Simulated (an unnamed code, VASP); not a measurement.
# K in VASP and in the unnamed code

```xyz
2
Lattice="4.1502 0.0000 0.0000 -2.0751 3.5942 0.0000 0.0000 0.0000 6.7233" Properties=species:S:1:pos:R:3 pbc="T T T"
K     0.0000    2.3961    1.6808
K     2.0751    1.1981    5.0425
```

Alike in both runs: task single point; functional PBE; k mesh 10 × 10 × 6; occupations methfessel-paxton of order 1, width 0.1 eV; no spin polarisation.

|  | VASP | unnamed code |
| --- | --- | --- |
| version | VASP 6.6.1 | unnamed code |
| potentials or method | VASP PAW PBE potentials, release 64 (K_sv) | PAW with the unnamed code's default frozen-core files, scalar-relativistic |
| plane-wave cutoff (eV) | 520 | 450 |
| valence electrons in the cell | 18 | 18 |

|  | VASP | unnamed code | unnamed code less VASP |
| --- | --- | --- | --- |
| gap on the k mesh at the Fermi level (eV) | none | none | - |
| pressure (GPa) | 2.9 | 2.9 | +0.01 |

A gap of «none» marks a metal or a gap that the smearing closes.

Time and hardware:

- unnamed code: 60 s of wall time on 1 thread of an Arm Neoverse V1, started by `dft run input.yaml --threads 1 --pin off --max-ram 2048MiB --backend cpu --events-out ev --progress --plain --runs-dir out`.

Each time is that of a single run on a shared host, so it is rough. A time includes anything else that the run computed. The unnamed code was a development build. These times show the scale of the cost.
